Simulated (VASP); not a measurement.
**LiSi16C16 (a cell with a defect): single point with LDA**

The system is LiSi16C16 (a cell with a defect).

```
Si C Li
1.0
    -4.37971    4.37971   -4.37971
     4.37971    4.37971    4.37971
     4.37971   -4.37971   -4.37971
Si C Li
16 16 1
Direct
  0.99971 0.00097 0.74889
  0.99971 0.24809 0.50174
  0.99970 0.49947 0.26919
  0.99971 0.76844 0.00025
  0.24686 0.99798 0.49877
  0.25107 0.25235 0.25163
  0.26865 0.49948 0.00025
  0.25108 0.75083 0.75310
  0.49821 0.99797 0.24740
  0.50120 0.24809 0.00026
  0.50120 0.49948 0.74890
  0.49822 0.74661 0.49878
  0.74833 0.00095 0.00024
  0.73078 0.23054 0.73133
  0.74836 0.49949 0.50177
  0.75256 0.75084 0.25160
  0.99971 0.00809 0.00026
  0.99971 0.25175 0.75253
  0.99971 0.49947 0.50883
  0.99971 0.74721 0.24798
  0.24971 0.99947 0.75027
  0.24970 0.24947 0.50026
  0.24745 0.49948 0.24798
  0.24744 0.74721 0.00025
  0.49113 0.99089 0.49169
  0.49971 0.24948 0.25027
  0.50830 0.49946 0.00026
  0.49972 0.74947 0.75025
  0.74969 0.99947 0.25025
  0.75198 0.25175 0.00027
  0.75198 0.49948 0.75253
  0.74972 0.74949 0.50026
  0.99971 0.49952 0.00025
```

- Program: VASP 6.6.1
- Task: single point
- Functional: LDA
- Potentials or basis: VASP PAW LDA potentials, release 64 (Si, C, Li_sv)
- Cutoff: 650 eV
- k mesh: 1 × 1 × 1, shifted
- Occupations: fermi-dirac, width 0.01 eV
- Spin: no spin polarisation

```yaml
Largest_force: 0.062 eV/Å
```

Forces on the atoms (eV/Å):
```
Si   0.017 -0.005 -0.008
Si   0.018  0.004  0.007
Si  -0.031  0.031  0.030
Si  -0.034 -0.037 -0.036
Si  -0.016  0.005 -0.004
Si  -0.008 -0.004  0.016
Si   0.034 -0.037  0.032
Si  -0.004 -0.017  0.007
Si   0.009 -0.013 -0.006
Si   0.006  0.016  0.005
Si   0.006 -0.006 -0.017
Si   0.003  0.006  0.016
Si  -0.003  0.018 -0.006
Si   0.032  0.031 -0.031
Si  -0.007  0.004 -0.016
Si  -0.016 -0.005  0.006
C   -0.025 -0.026 -0.025
C    0.001  0.000  0.000
C   -0.024  0.025  0.025
C   -0.001 -0.001 -0.001
C   -0.002 -0.001  0.000
C    0.000 -0.001 -0.001
C    0.002 -0.001  0.003
C   -0.001 -0.002 -0.001
C    0.025  0.025 -0.024
C   -0.001 -0.002 -0.001
C    0.025 -0.024  0.027
C    0.001 -0.003 -0.001
C   -0.002 -0.001 -0.002
C   -0.001  0.001  0.000
C    0.001 -0.001 -0.002
C    0.000 -0.003 -0.001
Li  -0.003  0.022  0.008
```

Levels at points of the mesh, in eV from the Fermi level:
| k point | band 63 | band 64 | band 65 | band 66 | band 67 | band 68 |
| --- | --- | --- | --- | --- | --- | --- |
| (0.25, 0.25, 0.25) | -0.32 | -0.30 | -0.29 | 3.60 | 3.60 | 3.60 |

It took 29 s on 1 thread of Intel Xeon 8481C, on a shared host, peak memory 0.45 GiB.

Caveat: the k points lie up to 1.01 Å⁻¹ apart, too coarse for converged energies, forces and pressures; the cell carries a net charge on a neutralising background, which shifts energy and pressure; the cell is charged against a uniform background, so pressure and absolute levels hang on convention.
